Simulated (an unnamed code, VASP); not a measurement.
# TiSe: VASP beside the unnamed code

```
Ti Se
1.0
     3.39015    0.00000    0.00000
    -1.69507    2.93596    0.00000
     0.00000    0.00000    6.63252
Ti Se
2 2
Direct
  0.00000 0.00000 0.00000
  0.00000 0.00000 0.50000
  0.33333 0.66667 0.25000
  0.66667 0.33333 0.75000
```

Alike in both runs: functional r2SCAN; k mesh 11 × 11 × 5; occupations fermi-dirac, width 0.1 eV; no spin polarisation.

The unnamed code relaxed the structure, and its values are those at the end. VASP's run is a single point on that final structure, the one shown.

|  | VASP | unnamed code |
| --- | --- | --- |
| version | VASP 6.6.1 | unnamed code |
| potentials or method | VASP PAW PBE potentials, release 64 (Ti_sv, Se) | PAW plane waves |
| plane-wave cutoff (eV) | 520 | 500 |
| valence electrons in the cell | 36 | 56 |

|  | VASP | unnamed code | unnamed code less VASP |
| --- | --- | --- | --- |
| pressure (GPa) | 5.8 | 5.4 | -0.46 |

VASP's potentials were made for PBE, not for r2SCAN. The functional is the same, so the differences come from potentials, cutoffs and numerics. VASP's potentials hold 36 valence electrons a cell and the unnamed code's 56, so a difference there can come from the potentials and not from the codes. The unnamed code's warnings: stress scf threshold loose.

Time and hardware:

- unnamed code: 18 s of wall time on 2 threads of an Arm Neoverse V1, started by `dft run input.yaml --threads 2 --pin off --max-ram 5632MiB --backend cpu --events-out ev --progress --plain --runs-dir out`.

Each run was timed once on a shared host, so it is rough. The unnamed code's time covers its whole relaxation. The unnamed code was a development build. These times show the scale of the cost.
